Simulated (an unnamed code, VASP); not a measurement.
MoS2 in VASP and in the unnamed code

```xyz
6
Lattice="3.1540 0.0000 0.0000 -1.5770 2.7315 0.0000 0.0000 0.0000 23.7698" Properties=species:S:1:pos:R:3 pbc="T T T"
Mo    0.0000    0.0000    6.0675
Mo    0.7885    4.0972   12.4424
S     0.0000    1.8210    7.6349
S     0.0000    1.8210    4.5000
S     0.7885    2.2762   14.0098
S     0.7885    2.2762   10.8749
```

Alike in both runs: task single point; functional PBE; dispersion D3(BJ); k mesh 9 × 9 × 1; occupations gaussian, width 0.05 eV; no spin polarisation.

```csv
,VASP,unnamed code
version,VASP 6.6.1,unnamed code
potentials or method,"VASP PAW PBE potentials, release 64 (Mo_sv, S), cutoff 400 eV","scalar-relativistic, plane waves, PAW"
valence electrons in the cell,52,52
```

```tsv
	VASP	unnamed code	unnamed code less VASP
gap on the k mesh at the Fermi level (eV)	1.44	1.43	-0.015
least direct gap on the mesh (eV)	1.76	1.76	-0.004
rms of the force components (eV/Å)	0.031	0.028	-0.0025
```

Run times:

- unnamed code: 26 s of wall time on 1 thread of an Arm Neoverse V1, started by `dft run input.yaml --threads 1 --pin off --max-ram 3072MiB --backend cpu --events-out ev --progress --plain --runs-dir out`.

Each run was timed once on a host shared with other jobs, which can slow it. A time includes anything else that the run computed. The unnamed code was a development build.
